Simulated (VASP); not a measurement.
# BiH (I4/mmm) in VASP: notebook

Runs on BiH. Level: PBE. Tasks: relaxation of cell and atoms, single point.

Everything below comes from runs of VASP 6.6.1. Logs are shortened: lines on timing, memory, paths and dates and some standing lists are left out, and cuts for length are marked.

## (1) The cell of the first run

The structure is tetragonal, space group I4/mmm (No. 139). Conventional cell: a = 3.620 Å, b = 3.620 Å, c = 5.870 Å, α = 90.00°, β = 90.00°, γ = 90.00°. Within 3.4 Å of Bi (site symmetry 4/mmm) lie 6 H at 2.56 to 2.93 Å. Within 3.4 Å of H (site symmetry 4/mmm) lie 6 Bi at 2.56 to 2.93 Å.

The cell was generated, and may not be a known phase.

## (2) Relaxation of cell and atoms, PBE

Input file INCAR:

```
PREC = Accurate ; ENCUT = 500
EDIFF = 1E-7 ; ISMEAR = 0
SIGMA = 0.1 ; LREAL = F
LASPH = T ; NELM = 120
ALGO = Normal ; ISIF = 3
LWAVE = F ; LCHARG = F
GGA = PE ; IBRION = 2
NSW = 90 ; EDIFFG = -0.04
GGA_COMPAT = F ; NELMIN = 4
```

Input file KPOINTS:

```
Automatic mesh
0
Gamma
  6 6 6
```

Input file POSCAR:

```
BiH
1.0
   -1.8099359800      1.8099359800      2.9349664200
    1.8099359800     -1.8099359800      2.9349664200
    1.8099359800      1.8099359800     -2.9349664200
Bi H
1 1
Direct
    0.0000000000      0.0000000000      0.0000000000
    0.5000000000      0.5000000000      0.0000000000
```

Potentials or basis: VASP PAW PBE potentials, release 64 (Bi_d, H).

Launch:

```sh
$ cat potpaw_PBE.64/Bi_d/POTCAR potpaw_PBE.64/H/POTCAR > POTCAR
$ mpirun -np 1 vasp_std > vasp.out
```

OUTCAR:

```text
PREC = Accurate
   ENCUT = 500
   EDIFF = 1E-7
   ISMEAR = 0
   LREAL = F
   LASPH = T
   NELM = 120
   ISIF = 3
   GGA = PE
   IBRION = 2
   NSW = 90
   EDIFFG = -0.04
   NELMIN = 4

 ion  position               nearest neighbor table
   1  0.000  0.000  0.000-
   2  0.500  0.500  0.000-

  LATTYP: Found a body centered tetragonal cell.
 ALAT       =     3.6198719600
 C/A-ratio  =     1.6215857646

  Lattice vectors:

 A1 = (  -1.8099359800,   1.8099359800,   2.9349664200)
 A2 = (   1.8099359800,  -1.8099359800,   2.9349664200)
 A3 = (   1.8099359800,   1.8099359800,  -2.9349664200)

Analysis of symmetry for initial positions (statically):
=====================================================================
 Subroutine PRICEL returns:
 Original cell was already a primitive cell.

 Routine SETGRP: Setting up the symmetry group for a
 body centered tetragonal supercell.

 Subroutine GETGRP returns: Found 16 space group operations
 (whereof 16 operations were pure point group operations)
 out of a pool of 16 trial point group operations.

The static configuration has the point symmetry D_4h.

Analysis of symmetry for dynamics (positions and initial velocities):
=====================================================================
 Subroutine PRICEL returns:
 Original cell was already a primitive cell.

 Routine SETGRP: Setting up the symmetry group for a
 body centered tetragonal supercell.

 Subroutine GETGRP returns: Found 16 space group operations
 (whereof 16 operations were pure point group operations)
 out of a pool of 16 trial point group operations.

The dynamic configuration has the point symmetry D_4h.

 Subroutine INISYM returns: Found 16 space group operations
 (whereof 16 operations are pure point group operations),
 and found     1 'primitive' translations

----------------------------------------------------------------------------------------

                                     Primitive cell

  volume of cell :      38.4583

  direct lattice vectors                    reciprocal lattice vectors
    -1.809935980  1.809935980  2.934966420     0.000000000  0.276252865  0.170359700
     1.809935980 -1.809935980  2.934966420     0.276252865  0.000000000  0.170359700
     1.809935980  1.809935980 -2.934966420     0.276252865  0.276252865  0.000000000

  length of vectors
     3.894324638  3.894324638  3.894324638     0.324558274  0.324558274  0.390680548

  position of ions in fractional coordinates (direct lattice)
     0.000000000  0.000000000  0.000000000
     0.500000000  0.500000000  0.000000000

  ion indices of the primitive-cell ions
   primitive index   ion index
                 1           1
                 2           2

----------------------------------------------------------------------------------------

 KPOINTS: Automatic mesh

Automatic generation of k-mesh.
 Grid dimensions read from file:
 generate k-points for:    6    6    6

 Generating k-lattice:

  Cartesian coordinates                     Fractional coordinates (reciprocal lattice)
     0.000000000  0.046042144  0.028393283     0.166666667 -0.000000000  0.000000000
     0.046042144  0.000000000  0.028393283    -0.000000000  0.166666667  0.000000000
     0.046042144  0.046042144  0.000000000     0.000000000  0.000000000  0.166666667

  Length of vectors
     0.054093046  0.054093046  0.065113425

  Shift w.r.t. Gamma in fractional coordinates (k-lattice)
     0.000000000  0.000000000  0.000000000

 Subroutine IBZKPT returns following result:
 ===========================================

 Found     30 irreducible k-points:

 Following reciprocal coordinates:
            Coordinates               Weight
  0.000000  0.000000  0.000000      1.000000
  0.166667  0.000000 -0.000000      8.000000
  0.333333  0.000000 -0.000000      8.000000
  0.500000  0.000000 -0.000000      4.000000
  0.166667  0.166667 -0.000000      8.000000
  0.333333  0.166667 -0.000000     16.000000
[... 16 lines left out ...]
 -0.333333 -0.333333  0.166667      8.000000
 -0.166667 -0.333333  0.166667      8.000000
 [... further k-points ...]
   k-points           NKPTS =     30   k-points in BZ     NKDIM =     30   number of bands    NBANDS=     12
   number of dos      NEDOS =    301   number of ions     NIONS =      2
   total plane-waves  NPLWV =  21952
   dimension x,y,z NGX =    28 NGY =   28 NGZ =   28
   dimension x,y,z NGXF=    56 NGYF=   56 NGZF=   56
   ions per type =               1   1
   NGX,Y,Z   is equivalent  to a cutoff of  11.95, 11.95, 11.95 a.u.
   NGXF,Y,Z  is equivalent  to a cutoff of  23.91, 23.91, 23.91 a.u.
 SYSTEM =  unknown system
   PREC   = accura    normal or accurate (medium, high low for compatibility)
   ISTART =      0    job   : 0-new  1-cont  2-samecut
   ICHARG =      2    charge: 1-file 2-atom 10-const
   ISPIN  =      1    spin polarized calculation?
   LNONCOLLINEAR =      F non collinear calculations
   LSORBIT =      F    spin-orbit coupling
   LASPH  =      T    aspherical Exc in radial PAW
   ENCUT  =  500.0 eV  36.75 Ry    6.06 a.u.   7.10  7.10  7.10*2*pi/ulx,y,z
   NELM   =    120;   NELMIN=  4; NELMDL= -5     # of ELM steps
   EDIFF  = 0.1E-06   stopping-criterion for ELM
   LREAL  =      F    real-space projection
   EDIFFG = -.4E-01   stopping-criterion for IOM
   NSW    =     90    number of steps for IOM
   IBRION =      2    ionic relax: 0-MD 1-quasi-New 2-CG
   NFREE  =      1    steps in history (QN), initial steepest desc. (CG)
   ISIF   =      3    stress and relaxation
   ISYM   =      2    0-nonsym 1-usesym 2-fastsym
   POTIM  = 0.5000    time-step for ionic-motion
   TEBEG  =    0.0;   TEEND  =   0.0 temperature during run
   PSTRESS=    0.0 pullay stress
   NELECT =      16.0000    total number of electrons
   NUPDOWN=      -1.0000    fix difference up-down
   EMIN   =  10.00;   EMAX   =-10.00  energy-range for DOS
   EFERMI =   0.00;   METHOD = LEGACY
   ISMEAR =     0;   SIGMA  =   0.10  broadening in eV -4-tet -1-fermi 0-gaus
   EFERMI_NEDOS =   21; number of points for ismear=-14 and -15
   IALGO  =     38    algorithm
   IMIX   =      4    mixing-type and parameters
     AMIX     =   0.40;   BMIX     =  1.00
     AMIX_MAG =   1.60;   BMIX_MAG =  1.00
  volume/ion in A,a.u.               =      19.23       129.76
  Fermi-wavevector in a.u.,A,eV,Ry     =   1.222133  2.309496 20.321770  1.493608
  Thomas-Fermi vector in A             =   2.357290
   LORBIT       =      0    0 simple, 1 ext, 2 COOP (PROOUT), +10 PAW based schemes
   GGA     = PE    functional components
   LHFCALC =     F    Hartree Fock is set to
   AEXX    =    0.0000 exact exchange contribution
   IVDW    =     0    specifies the selected vdW correction
   LEPSILON=     F    determine dielectric tensor
   LRPA    =     F    only Hartree local field effects (RPA)
 conjugate gradient relaxation of ions
 non-spin polarized calculation
 Gauss-broadening in eV      SIGMA  =   0.10
  energy-cutoff  :      500.00
  volume of cell :       38.46
 maximum number of plane-waves:      1022
   NGX = 15   NGY = 15   NGZ = 15

--------------------------------------- Ionic step        1  -------------------------------------------

 number of electron      15.9999992 magnetization

 Free energy of the ion-electron system (eV)
  ---------------------------------------------------
  ext. energy  EPLUGINS =         0.00000000
  ---------------------------------------------------
  free energy    TOTEN  =        -5.84132639 eV

  energy without entropy =       -5.83516807  energy(sigma->0) =       -5.83824723

 E-fermi :   6.2821     XC(G=0):  -9.8367

 val. band max:        6.2180055767   @ k =   0.5000   0.5000  -0.0000
 cond. band min:       6.2974032427   @ k =   0.3333   0.3333  -0.0000
 fundamental gap:      0.0793976661
 Fermi energy:         6.2820791496

 k-point     1 :       0.0000    0.0000    0.0000
  band No.  band energies     occupation
      1     -17.0195      2.00000
      2     -16.9820      2.00000
      3     -16.9759      2.00000
      4     -16.9759      2.00000
      5     -16.9206      2.00000
      6      -6.8196      2.00000
      7       6.0772      1.99623
      8       9.3686      0.00000
      9       9.3686      0.00000
     10       9.3771      0.00000
     11      15.2390      0.00000
     12      15.2661      0.00000

 k-point     2 :       0.1667    0.0000   -0.0000
  band No.  band energies     occupation
      1     -17.0073      2.00000
      2     -16.9812      2.00000
      3     -16.9690      2.00000
      4     -16.9686      2.00000
      5     -16.9255      2.00000
      6      -6.4329      2.00000
      7       4.3548      2.00000
      8       8.5910      0.00000
      9       9.3145      0.00000
     10       9.4329      0.00000
     11      13.1824      0.00000
     12      15.0540      0.00000
[... 388 lines left out ...]
 POSITION                                       TOTAL-FORCE (eV/Angst)
 -----------------------------------------------------------------------------------
      3.49696      0.00000      0.00000        -0.000000      0.000000      0.000000
      0.00000      0.00000      2.88852         0.000000     -0.000000     -0.000000
 -----------------------------------------------------------------------------------
    total drift:                                0.000000     -0.000000     -0.000000

  FREE ENERGIE OF THE ION-ELECTRON SYSTEM (eV)
  ---------------------------------------------------
  free  energy   TOTEN  =        -5.9055566992 eV

  energy  without entropy=       -5.8985678967  energy(sigma->0) =       -5.90206230

--------------------------------------- Ionic step        3  -------------------------------------------

 number of electron      16.0000002 magnetization

 Free energy of the ion-electron system (eV)
  ---------------------------------------------------
  ext. energy  EPLUGINS =         0.00000000
  ---------------------------------------------------
  free energy    TOTEN  =        -5.90702273 eV

  energy without entropy =       -5.89998560  energy(sigma->0) =       -5.90350416

 E-fermi :   7.3523     XC(G=0): -10.2814

 val. band max:        7.3511891071   @ k =   0.5000   0.5000  -0.0000
 cond. band min:       7.4435718708   @ k =   0.5000   0.3333  -0.0000
 fundamental gap:      0.0923827637
 Fermi energy:         7.3522918477

 k-point     1 :       0.0000    0.0000    0.0000
  band No.  band energies     occupation
      1     -15.9475      2.00000
      2     -15.8855      2.00000
      3     -15.8648      2.00000
      4     -15.8648      2.00000
      5     -15.7963      2.00000
      6      -6.3687      2.00000
      7       7.5772      0.00147
      8      10.9482      0.00000
      9      10.9482      0.00000
     10      10.9602      0.00000
     11      16.3641      0.00000
     12      16.3908      0.00000

 k-point     2 :       0.1667    0.0000   -0.0000
  band No.  band energies     occupation
      1     -15.9283      2.00000
      2     -15.8785      2.00000
      3     -15.8610      2.00000
      4     -15.8555      2.00000
      5     -15.8046      2.00000
      6      -5.9238      2.00000
      7       5.5853      2.00000
      8       9.9283      0.00000
      9      10.9280      0.00000
     10      11.0214      0.00000
     11      14.3505      0.00000
     12      16.4073      0.00000
[... 352 lines left out ...]
 POSITION                                       TOTAL-FORCE (eV/Angst)
 -----------------------------------------------------------------------------------
     -0.00000      0.00000      0.00000         0.000000      0.000000     -0.000000
      0.00000      0.00000      2.88099        -0.000000     -0.000000      0.000000
 -----------------------------------------------------------------------------------
    total drift:                                0.000000     -0.000000     -0.000000

  FREE ENERGIE OF THE ION-ELECTRON SYSTEM (eV)
  ---------------------------------------------------
  free  energy   TOTEN  =        -5.9070227276 eV

  energy  without entropy=       -5.8999856016  energy(sigma->0) =       -5.90350416

 reached required accuracy - stopping structural energy minimisation
```

It took 67 s on 1 thread of Intel Xeon 8481C, shared host; peak memory 0.16 GiB.

What came out:

* Free energy: -5.9070 eV
* Relaxed volume: 17.42 Å³/atom
* Relaxed cell: a = 3.787 Å, b = 3.787 Å, c = 3.787 Å, α = 125.35°, β = 125.35°, γ = 80.95°
* Space group after relaxing (to 0.1 Å): I4/mmm (No. 139)
* Energy gained by relaxing: 32.8 meV/atom
* Ionic steps: 3
* Pressure after relaxing: 0.0 GPa
* Band gap on the k mesh: zero (bands 8 and 9 overlap by 5.93 eV)

The path:
```
step  energy change (eV)  largest force (eV/Å)  pressure (GPa)  volume (Å³)
   1              0.0000                0.0000           -4.82        38.46
   2             -0.0642                0.0000           -0.85        35.32
   3             -0.0657                0.0000            0.00        34.83
```

Final structure:
```cif
data_structure
_symmetry_space_group_name_H-M 'P 1'
_symmetry_Int_Tables_number 1
_cell_length_a 3.7875
_cell_length_b 3.7875
_cell_length_c 3.7875
_cell_angle_alpha 125.353
_cell_angle_beta 125.353
_cell_angle_gamma 80.955
_cell_volume 34.83
loop_
_atom_site_label
_atom_site_type_symbol
_atom_site_fract_x
_atom_site_fract_y
_atom_site_fract_z
_atom_site_occupancy
Bi1 Bi 0.00000 0.00000 0.00000 1
H1 H 0.50000 0.50000 0.00000 1
```

Caveat: spin-orbit coupling is left out, which moves the levels of the heavy elements.

(Part 1 of 2 ends here.)

The gap in the log of VASP goes by the Fermi energy; the results here count the filled bands.